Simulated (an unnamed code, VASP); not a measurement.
One calculation of BaS, two programs

```
CELL_PARAMETERS angstrom
0.00000 3.21470 3.21470
3.21470 0.00000 3.21470
3.21470 3.21470 0.00000
ATOMIC_POSITIONS crystal
Ba 0.00000 0.00000 0.00000
S 0.50000 0.50000 0.50000
```

Alike in both runs: functional PBE; k mesh 8 × 8 × 8; occupations gaussian, width 0.02 eV; no spin polarisation.

The unnamed code relaxed the structure, and its values are those at the end. VASP's run is a single point on that final structure, the one shown.

```csv
,VASP,unnamed code
version,VASP 6.6.1,unnamed code
potentials or method,"VASP PAW PBE potentials, release 64 (Ba_sv, S)","scalar-relativistic, plane waves, PAW"
plane-wave cutoff (eV),500,420
valence electrons in the cell,16,16
```

The unnamed code gave:

| Quantity | Value |
| --- | --- |
| gap on the k mesh at the Fermi level (eV) | 2.23 |
| least direct gap on the mesh (eV) | 2.35 |
| pressure (GPa) | 0.0 |

Estimate VASP's values.

gap on the k mesh at the Fermi level (eV): 2.14; least direct gap on the mesh (eV): 2.29; pressure (GPa): 0.5.

The functional is the same, so the differences come from potentials, cutoffs and numerics.

Neither program's run includes spin-orbit coupling.

Run times:

- unnamed code: 2.1 s of wall time on 4 threads of an Intel Xeon Platinum 8488C (Sapphire Rapids), started by `dft run input.yaml --threads 4 --pin off --max-ram 12288MiB --backend cpu --events-out ev --progress --plain --runs-dir out`.

Each time is that of a single run on a shared host, so it is rough. The unnamed code's time covers its whole relaxation, of 4 steps. The unnamed code was a development build. These times show the scale of the cost.
